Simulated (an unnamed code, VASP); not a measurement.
**Hf4N: VASP beside the unnamed code**

INCAR

```
SYSTEM = Hf4N
  ALGO = Normal
  EDIFF = 1E-7
  ENCUT = 520
  GGA = PE
  ISIF = 2
  ISMEAR = 0
  LASPH = .TRUE.
  LCHARG = .FALSE.
  LREAL = .FALSE.
  LWAVE = .FALSE.
  NBANDS = 56
  NELM = 100
  PREC = Accurate
  SIGMA = 0.2
```

KPOINTS

```
k-points
0
G
  4 4 4
  0 0 0
```

File POSCAR:

```
Hf4N
1.0
   -5.1488401103      0.0000000000      0.0007792169
    0.0185442740      0.0000000000     -5.6256027006
    0.0000000000     -6.4424887706      0.0000000000
Hf N
8 2
Direct
    0.7542835558      0.8412561903      0.7500000000
    0.7542835558      0.8412561903      0.2500000000
    0.2457164442      0.1587438097      0.7500000000
    0.2457164442      0.1587438097      0.2500000000
    0.2569845538      0.6710280554      0.5000000000
    0.2569845538      0.6710280554      0.0000000000
    0.7430154462      0.3289719446      1.0000000000
    0.7430154462      0.3289719446      0.5000000000
    0.0000000000      0.0000000000      1.0000000000
    0.0000000000      0.0000000000      0.5000000000
```

Input for the unnamed code:

```yaml
crystal:
  lattice:
    - [-5.1488401103, 0.0, 0.0007792169]
    - [0.018544274, 0.0, -5.6256027006]
    - [0.0, -6.4424887706, 0.0]
  atoms:
    - { symbol: Hf, position: [0.7542835558, 0.8412561903, 0.75] }
    - { symbol: Hf, position: [0.7542835558, 0.8412561903, 0.25] }
    - { symbol: Hf, position: [0.2457164442, 0.1587438097, 0.75] }
    - { symbol: Hf, position: [0.2457164442, 0.1587438097, 0.25] }
    - { symbol: Hf, position: [0.2569845538, 0.6710280554, 0.5] }
    - { symbol: Hf, position: [0.2569845538, 0.6710280554, 0.0] }
    - { symbol: Hf, position: [0.7430154462, 0.3289719446, 1.0] }
    - { symbol: Hf, position: [0.7430154462, 0.3289719446, 0.5] }
    - { symbol: "N", position: [0.0, 0.0, 1.0] }
    - { symbol: "N", position: [0.0, 0.0, 0.5] }
basis:
  ecutwfc: 420
kpoints:
  mp_grid: { grid: [4, 4, 4] }
hamiltonian:
  xc: pbe
scf:
  occupations: { method: gaussian, width: 0.2 }
  lower_state_search: "off"
output:
  forces: true
  stress: true
  eigenvalues: true
```

Alike in both runs: task single point; functional PBE; k mesh 4 × 4 × 4; occupations gaussian, width 0.2 eV; no spin polarisation.

|  | VASP | unnamed code |
| --- | --- | --- |
| version | VASP 6.6.1 | unnamed code |
| potentials or method | VASP PAW PBE potentials, release 64 (Hf_pv, N) | scalar-relativistic, plane waves, PAW |
| plane-wave cutoff (eV) | 520 | 420 |
| valence electrons in the cell | 90 | 218 |

|  | VASP | unnamed code | unnamed code less VASP |
| --- | --- | --- | --- |
| gap on the k mesh at the Fermi level (eV) | none | none | - |
| pressure (GPa) | -0.9 | -0.1 | +0.82 |
| traceless stress, the component that is largest in VASP (GPa) | -0.17 | -0.20 | -0.026 |
| rms of the force components (eV/Å) | 0.030 | 0.018 | -0.0116 |

Atom by atom the forces differ by 0.041 eV/Å (rms over components). A gap of «none» marks a metal or a gap that the smearing closes. VASP's potentials hold 90 valence electrons a cell and the unnamed code's 218, so a difference there can come from the potentials and not from the codes.

Neither program's run includes spin-orbit coupling.

Cost of the runs:

- unnamed code: 12 s of wall time on 1 thread of an AMD EPYC 9R45 (Zen 5), started by `dft run input.yaml --threads 1 --pin off --max-ram 2560MiB --backend cpu --events-out ev --progress --plain --runs-dir out`.

Each time is that of a single run on a host shared with other jobs, which can slow it. A run may also have computed things that aren't shown. The unnamed code was a development build. These times show the scale of the cost.
